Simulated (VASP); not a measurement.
Here is a VASP 6.6.1 calculation.

POSCAR

```
Mg15GaO16
1.0
    8.4288080000      0.0000000000      0.0000000000
    0.0000000000      8.4288080000      0.0000000000
    0.0000000000      0.0000000000      8.4288080000
O Mg Ga
32 30 2
Direct
    0.2512370000      0.9795550000      0.9997890000
    0.2520890000      0.9963350000      0.4996930000
    0.2524260000      0.5197530000      0.9993580000
    0.2592290000      0.5029690000      0.4995670000
    0.7494770000      0.9965280000      0.9996840000
    0.7482400000      0.9987440000      0.4996730000
    0.7486660000      0.5032570000      0.9996220000
    0.7420350000      0.5009580000      0.4996080000
    0.9800430000      0.2506550000      0.9999070000
    0.9969750000      0.2515220000      0.4997170000
    0.9970650000      0.7489700000      0.9997210000
    0.9993070000      0.7476920000      0.4996830000
    0.5202200000      0.2519250000      0.9993980000
    0.5035760000      0.2587030000      0.4996010000
    0.5037850000      0.7481000000      0.9996480000
    0.5015240000      0.7413910000      0.4995960000
    0.0001650000      0.9995870000      0.2505380000
    0.0003000000      0.9997660000      0.7489700000
    0.0003170000      0.4997460000      0.2516620000
    0.0004180000      0.4997970000      0.7476660000
    0.5003290000      0.9996910000      0.2516300000
    0.5004280000      0.9998240000      0.7476380000
    0.5003270000      0.4997860000      0.2577350000
    0.5005790000      0.5000510000      0.7412620000
    0.2507670000      0.2500840000      0.2703100000
    0.2513430000      0.2506250000      0.7292580000
    0.2508700000      0.7489660000      0.2536230000
    0.2509350000      0.7490290000      0.7455950000
    0.7494970000      0.2502920000      0.2536930000
    0.7495390000      0.2503880000      0.7456420000
    0.7496590000      0.7490860000      0.2514250000
    0.7498460000      0.7492380000      0.7478620000
    0.0003360000      0.9997450000      0.9996860000
    0.0007150000      0.0002000000      0.4996970000
    0.0004500000      0.4995770000      0.9995960000
    0.0005410000      0.4991990000      0.4996800000
    0.5000280000      0.9999410000      0.9997140000
    0.4996430000      0.0002290000      0.4996440000
    0.5001290000      0.4995640000      0.9996430000
    0.2481520000      0.2479060000      0.4997400000
    0.2498350000      0.7498520000      0.9998350000
    0.2486750000      0.7511910000      0.4995920000
    0.7503670000      0.2490890000      0.9994820000
    0.7517920000      0.2481440000      0.4996830000
    0.7506820000      0.7502130000      0.9997580000
    0.7518360000      0.7513220000      0.4996450000
    0.2497700000      0.9999090000      0.2490820000
    0.2499250000      0.9997360000      0.7503210000
    0.2486510000      0.4991160000      0.2474740000
    0.2488400000      0.4995690000      0.7517070000
    0.7506920000      0.0002060000      0.2487540000
    0.7507260000      0.0001340000      0.7505880000
    0.7519190000      0.4992290000      0.2474990000
    0.7519100000      0.4993640000      0.7518090000
    0.0002770000      0.2492010000      0.2489050000
    0.0004270000      0.2493230000      0.7504080000
    0.0007420000      0.7501760000      0.2487510000
    0.0007610000      0.7502550000      0.7505990000
    0.4998450000      0.2481720000      0.2475440000
    0.4999590000      0.2482640000      0.7516590000
    0.4997920000      0.7513060000      0.2475950000
    0.4998860000      0.7513800000      0.7517780000
    0.4996660000      0.4990770000      0.4996560000
    0.2489540000      0.2485420000      0.9996200000
```

INCAR.step1

```
ALGO = Normal
EDIFF = 1E-5
ENCUT = 520
GGA = PE
GGA_COMPAT = False
ISIF = 2
ISMEAR = -1
ISYM = -1
LASPH = True
LCHARG = False
LREAL = Auto
LWAVE = True
NBANDS = 177
NELM = 120
PREC = Accurate
SIGMA = 0.05
```

File INCAR.step2:

```
ALGO = Normal
EDIFF = 1E-6
ENCUT = 520
GGA = PE
GGA_COMPAT = False
HFSCREEN = 0.2079
ISIF = 2
ISMEAR = -1
ISTART = 1
ISYM = -1
LASPH = True
LCHARG = False
LHFCALC = True
LREAL = Auto
LWAVE = False
NBANDS = 177
NELM = 120
PREC = Accurate
PRECFOCK = Fast
SIGMA = 0.05
```

The input KPOINTS:

```
explicit points
1
Reciprocal
  0.25000000   0.25000000   0.25000000 1
```

Potentials or basis: VASP PAW PBE potentials, release 64 (O, Mg, Ga_d).

The run is started by

```bash
$ cat potpaw_PBE.64/O/POTCAR potpaw_PBE.64/Mg/POTCAR potpaw_PBE.64/Ga_d/POTCAR > POTCAR
$ cp INCAR.step1 INCAR
$ mpirun -np 1 vasp_std > vasp.out
$ cp INCAR.step2 INCAR
$ mpirun -np 1 vasp_std > vasp.out
```

Question: Predict the pressure.

Answer: 1.7 GPa.

Question: Estimate the band gap on the k mesh.

Answer: 2.39 eV.

Question: Predict the largest force.

Answer: 0.237 eV/Å.

Forces on the atoms (eV/Å):
```
O   -0.002 -0.225  0.001
O    0.005 -0.021  0.001
O    0.017  0.222  0.007
O    0.065  0.036  0.002
O    0.005 -0.031 -0.001
O   -0.007 -0.009  0.001
O   -0.011  0.031  0.000
O   -0.062  0.008  0.002
O   -0.226 -0.002 -0.009
O   -0.032  0.007  0.002
O   -0.031  0.003 -0.003
O   -0.010 -0.005  0.000
O    0.223  0.012  0.005
O    0.035  0.065 -0.001
O    0.032 -0.010  0.000
O    0.005 -0.060  0.003
O   -0.011 -0.011  0.009
O   -0.010 -0.014 -0.016
O   -0.012  0.011  0.020
O   -0.018  0.014 -0.020
O    0.013 -0.006  0.025
O    0.009 -0.017 -0.018
O    0.013  0.012  0.074
O    0.010  0.010 -0.065
O    0.015  0.021  0.228
O    0.003  0.015 -0.236
O    0.006 -0.009  0.039
O    0.007 -0.005 -0.036
O   -0.004  0.007  0.034
O   -0.001  0.005 -0.035
O   -0.006 -0.007  0.020
O   -0.013 -0.010 -0.014
Mg   0.003  0.002  0.006
Mg   0.005  0.001 -0.001
Mg  -0.002 -0.005  0.004
Mg   0.018 -0.010 -0.003
Mg  -0.004 -0.002 -0.005
Mg  -0.003  0.007  0.000
Mg   0.000  0.001 -0.003
Mg  -0.019 -0.034  0.002
Mg  -0.008  0.005 -0.008
Mg  -0.016  0.017  0.000
Mg  -0.002  0.005  0.010
Mg   0.016 -0.017 -0.002
Mg   0.004 -0.002 -0.004
Mg   0.017  0.017  0.000
Mg   0.000 -0.009 -0.007
Mg   0.000  0.006  0.007
Mg  -0.015  0.006 -0.020
Mg  -0.019 -0.008  0.019
Mg   0.000  0.005 -0.005
Mg   0.001  0.014  0.006
Mg   0.017 -0.007 -0.029
Mg   0.023 -0.006  0.024
Mg   0.000  0.001  0.006
Mg   0.000  0.001  0.003
Mg   0.007 -0.002 -0.005
Mg   0.012 -0.004  0.009
Mg  -0.004 -0.019 -0.025
Mg  -0.002 -0.017  0.023
Mg  -0.007  0.020 -0.032
Mg  -0.006  0.024  0.025
Ga  -0.017 -0.012 -0.010
Ga  -0.007 -0.015 -0.002
```

Caveat: the PAW data sets were made with another functional, which shifts forces and pressure a little.

Cost: the HSE06 single point behind this (64 atoms in its input) took 28 min (wall time) on one MPI rank of AMD EPYC 7R13 (Zen 3). The host was shared with other jobs, which can slow a run.
